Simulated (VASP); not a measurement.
# Mn (Im-3m) in VASP: notebook, part 2 of 2

VASP 6.6.1.

**4. Single point, PBE**

This run uses another cell than the first one, of 11.22 Å³/atom, 1.040 times its volume.

INCAR reads:

```
PREC     = Accurate       # precision mode
ENCUT    = 520            # plane-wave cutoff, eV
EDIFF    = 1E-6           # SCF threshold, eV
ISMEAR   = -1             # smearing method
SIGMA    = 0.06122561905347299 # smearing width, eV
LREAL    = False          # projectors in reciprocal space
LASPH    = True           # aspherical terms in the spheres
NELM     = 80             # most SCF steps
ALGO     = Normal         # electronic algorithm
ISIF     = 2              # what is computed and relaxed
LWAVE    = False          # write WAVECAR
LCHARG   = False          # write CHGCAR
GGA      = PE             # functional
NBANDS   = 12             # bands
```

KPOINTS reads:

```
Automatic mesh
0
Gamma
  19 19 19
```

POSCAR reads:

```
Mn
1.0
   -1.4102196118      1.4102196118      1.4102196118
    1.4102196118     -1.4102196118      1.4102196118
    1.4102196118      1.4102196118     -1.4102196118
Mn
1
Direct
    0.0000000000      0.0000000000      0.0000000000
```

Potentials or basis: VASP PAW PBE potentials, release 64 (Mn_pv).

On the command line:

```
> cat potpaw_PBE.64/Mn_pv/POTCAR > POTCAR
> mpirun -np 1 vasp_std > vasp.out
```

OUTCAR:

```text
PREC = Accurate
   ENCUT = 520
   EDIFF = 1E-6
   ISMEAR = -1
   LREAL = False
   LASPH = True
   NELM = 80
   ISIF = 2
   GGA = PE

 ion  position               nearest neighbor table
   1  0.000  0.000  0.000-

  LATTYP: Found a body centered cubic cell.
 ALAT       =     2.8204392236

  Lattice vectors:

 A1 = (  -1.4102196118,   1.4102196118,   1.4102196118)
 A2 = (   1.4102196118,  -1.4102196118,   1.4102196118)
 A3 = (   1.4102196118,   1.4102196118,  -1.4102196118)

Analysis of symmetry for initial positions (statically):
=====================================================================
 Subroutine PRICEL returns:
 Original cell was already a primitive cell.

 Routine SETGRP: Setting up the symmetry group for a
 body centered cubic supercell.

 Subroutine GETGRP returns: Found 48 space group operations
 (whereof 48 operations were pure point group operations)
 out of a pool of 48 trial point group operations.

The static configuration has the point symmetry O_h .

Analysis of symmetry for dynamics (positions and initial velocities):
=====================================================================
 Subroutine PRICEL returns:
 Original cell was already a primitive cell.

 Routine SETGRP: Setting up the symmetry group for a
 body centered cubic supercell.

 Subroutine GETGRP returns: Found 48 space group operations
 (whereof 48 operations were pure point group operations)
 out of a pool of 48 trial point group operations.

The dynamic configuration has the point symmetry O_h .

 Subroutine INISYM returns: Found 48 space group operations
 (whereof 48 operations are pure point group operations),
 and found     1 'primitive' translations

----------------------------------------------------------------------------------------

                                     Primitive cell

  volume of cell :      11.2181

  direct lattice vectors                    reciprocal lattice vectors
    -1.410219612  1.410219612  1.410219612     0.000000000  0.354554706  0.354554706
     1.410219612 -1.410219612  1.410219612     0.354554706  0.000000000  0.354554706
     1.410219612  1.410219612 -1.410219612     0.354554706  0.354554706  0.000000000

  length of vectors
     2.442572017  2.442572017  2.442572017     0.501416074  0.501416074  0.501416074

  position of ions in fractional coordinates (direct lattice)
     0.000000000  0.000000000  0.000000000

  ion indices of the primitive-cell ions
   primitive index   ion index
                 1           1

----------------------------------------------------------------------------------------

 KPOINTS: Automatic mesh

Automatic generation of k-mesh.
 Grid dimensions read from file:
 generate k-points for:   19   19   19

 Generating k-lattice:

  Cartesian coordinates                     Fractional coordinates (reciprocal lattice)
     0.000000000  0.018660774  0.018660774     0.052631579  0.000000000  0.000000000
     0.018660774  0.000000000  0.018660774     0.000000000  0.052631579  0.000000000
     0.018660774  0.018660774  0.000000000     0.000000000  0.000000000  0.052631579

  Length of vectors
     0.026390320  0.026390320  0.026390320

  Shift w.r.t. Gamma in fractional coordinates (k-lattice)
     0.000000000  0.000000000  0.000000000

 Subroutine IBZKPT returns following result:
 ===========================================

 Found    220 irreducible k-points:

 Following reciprocal coordinates:
            Coordinates               Weight
  0.000000  0.000000  0.000000      1.000000
  0.052632  0.000000  0.000000     12.000000
  0.105263  0.000000  0.000000     12.000000
  0.157895  0.000000  0.000000     12.000000
  0.210526  0.000000  0.000000     12.000000
  0.263158  0.000000  0.000000     12.000000
[... 16 lines left out ...]
  0.263158  0.105263  0.000000     48.000000
  0.315789  0.105263 -0.000000     48.000000
 [... further k-points ...]
   k-points           NKPTS =    220   k-points in BZ     NKDIM =    220   number of bands    NBANDS=     12
   number of dos      NEDOS =    301   number of ions     NIONS =      1
   total plane-waves  NPLWV =   5832
   dimension x,y,z NGX =    18 NGY =   18 NGZ =   18
   dimension x,y,z NGXF=    36 NGYF=   36 NGZF=   36
   ions per type =               1
   NGX,Y,Z   is equivalent  to a cutoff of  12.25, 12.25, 12.25 a.u.
   NGXF,Y,Z  is equivalent  to a cutoff of  24.50, 24.50, 24.50 a.u.
 SYSTEM =  unknown system
   PREC   = accura    normal or accurate (medium, high low for compatibility)
   ISTART =      0    job   : 0-new  1-cont  2-samecut
   ICHARG =      2    charge: 1-file 2-atom 10-const
   ISPIN  =      1    spin polarized calculation?
   LNONCOLLINEAR =      F non collinear calculations
   LSORBIT =      F    spin-orbit coupling
   LASPH  =      T    aspherical Exc in radial PAW
   ENCUT  =  520.0 eV  38.22 Ry    6.18 a.u.   4.54  4.54  4.54*2*pi/ulx,y,z
   NELM   =     80;   NELMIN=  2; NELMDL= -5     # of ELM steps
   EDIFF  = 0.1E-05   stopping-criterion for ELM
   LREAL  =      F    real-space projection
   EDIFFG = 0.1E-04   stopping-criterion for IOM
   NSW    =      0    number of steps for IOM
   IBRION =     -1    ionic relax: 0-MD 1-quasi-New 2-CG
   NFREE  =      0    steps in history (QN), initial steepest desc. (CG)
   ISIF   =      2    stress and relaxation
   ISYM   =      2    0-nonsym 1-usesym 2-fastsym
   POTIM  = 0.5000    time-step for ionic-motion
   TEBEG  =    0.0;   TEEND  =   0.0 temperature during run
   PSTRESS=    0.0 pullay stress
   NELECT =      13.0000    total number of electrons
   NUPDOWN=      -1.0000    fix difference up-down
   EMIN   =  10.00;   EMAX   =-10.00  energy-range for DOS
   EFERMI =   0.00;   METHOD = LEGACY
   ISMEAR =    -1;   SIGMA  =   0.06  broadening in eV -4-tet -1-fermi 0-gaus
   EFERMI_NEDOS =   21; number of points for ismear=-14 and -15
   IALGO  =     38    algorithm
   IMIX   =      4    mixing-type and parameters
     AMIX     =   0.40;   BMIX     =  1.00
     AMIX_MAG =   1.60;   BMIX_MAG =  1.00
  volume/ion in A,a.u.               =      11.22        75.70
  Fermi-wavevector in a.u.,A,eV,Ry     =   1.719554  3.249486 40.230613  2.956867
  Thomas-Fermi vector in A             =   2.796159
   LORBIT       =      0    0 simple, 1 ext, 2 COOP (PROOUT), +10 PAW based schemes
   GGA     = PE    functional components
   LHFCALC =     F    Hartree Fock is set to
   AEXX    =    0.0000 exact exchange contribution
   IVDW    =     0    specifies the selected vdW correction
   LEPSILON=     F    determine dielectric tensor
   LRPA    =     F    only Hartree local field effects (RPA)
 non-spin polarized calculation
  energy-cutoff  :      520.00
  volume of cell :       11.22
 maximum number of plane-waves:       321
   NGX =  9   NGY =  9   NGZ =  9

 number of electron      13.0000021 magnetization

 Free energy of the ion-electron system (eV)
  ---------------------------------------------------
  ext. energy  EPLUGINS =         0.00000000
  ---------------------------------------------------
  free energy    TOTEN  =        -8.83605783 eV

  energy without entropy =       -8.80683721  energy(sigma->0) =       -8.82144752

 E-fermi :  10.2170     XC(G=0): -13.7669

 val. band max:       10.2145090372   @ k =   0.4737   0.0526   0.0000
 cond. band min:      10.2177004111   @ k =  -0.4737   0.4737   0.1053
 fundamental gap:      0.0031913739
 Fermi energy:        10.2169588861

 k-point     1 :       0.0000    0.0000    0.0000
  band No.  band energies     occupation
      1     -37.7970      2.00000
      2     -37.7970      2.00000
      3     -37.7970      2.00000
      4       1.7853      2.00000
      5       8.7134      2.00000
      6       8.7134      2.00000
      7       8.7134      2.00000
      8      10.5411      0.01000
      9      10.5411      0.01000
     10      33.6024      0.00000
     11      33.6024      0.00000
     12      33.6024      0.00000
[... 331 lines left out ...]
 k-point    24 :       0.3158    0.1053   -0.0000
  band No.  band energies     occupation
      1     -38.3466      2.00000
      2     -37.9913      2.00000
      3     -37.8244      2.00000
      4       5.6295      2.00000
      5       7.5715      2.00000
      6       8.6747      2.00000
      7      10.3636      0.16708
      8      10.8871      0.00004
      9      11.9885      0.00000
     10      22.0638      0.00000
     11      27.4513      0.00000
     12      31.1869      0.00000

 [... further k-points ...]

------------------------ aborting loop because EDIFF is reached ----------------------------------------

  FORCE on cell =-STRESS in cart. coord.  units (eV):
  Direction    XX          YY          ZZ          XY          YZ          ZX
  --------------------------------------------------------------------------------------
  -------------------------------------------------------------------------------------
  Total       -0.7098903     -0.7098903     -0.7098903     -0.0000000     -0.0000000      0.0000000
  in kB     -101.3868404   -101.3868404   -101.3868404     -0.0000000     -0.0000000      0.0000000
  external PRESSURE =    -101.3868404 kB  Pullay stress =       0.0000000 kB

 VOLUME and BASIS-vectors are now :
 -----------------------------------------------------------------------------
  energy-cutoff  :      520.00
  volume of cell :       11.22
      direct lattice vectors                 reciprocal lattice vectors
    -1.410219612  1.410219612  1.410219612     0.000000000  0.354554706  0.354554706
     1.410219612 -1.410219612  1.410219612     0.354554706  0.000000000  0.354554706
     1.410219612  1.410219612 -1.410219612     0.354554706  0.354554706  0.000000000

 POSITION                                       TOTAL-FORCE (eV/Angst)
 -----------------------------------------------------------------------------------
      0.00000      0.00000      0.00000         0.000000      0.000000     -0.000000
 -----------------------------------------------------------------------------------
    total drift:                                0.000000      0.000000     -0.000000

  FREE ENERGIE OF THE ION-ELECTRON SYSTEM (eV)
  ---------------------------------------------------
  free  energy   TOTEN  =        -8.8360578280 eV

  energy  without entropy=       -8.8068372138  energy(sigma->0) =       -8.82144752
```

Run time: 16 s. Hardware: 1 thread of Intel Xeon 6975P-C, shared host; peak memory 0.14 GiB.

Results:

| Quantity | Value |
| --- | --- |
| Free energy | -8.8361 eV |
| Pressure | -10.1 GPa |

Caveat: the run has no spin polarisation. Spin polarisation is off, so any magnetic state and its effect on volume and gap are missing.

**5. Summary**

```tsv
cell	gap on the mesh (eV)	pressure (GPa)
a = 2.411 Å, angles 109.5°, 1 atom	none	-0.2
a = 2.427 Å, angles 109.5°, 1 atom	none	-5.4
a = 2.443 Å, angles 109.5°, 1 atom	none	-10.1
```

Alike in all rows: task single point; level PBE; potentials or basis VASP PAW PBE potentials, release 64 (Mn_pv); no spin polarisation; k mesh 19 × 19 × 19; cutoff (eV) 520; smearing fermi-dirac 0.0612256 eV.

Caveats: the run has no spin polarisation.

Total energies depend on the potentials used, so only differences within one code and one set of settings carry meaning.
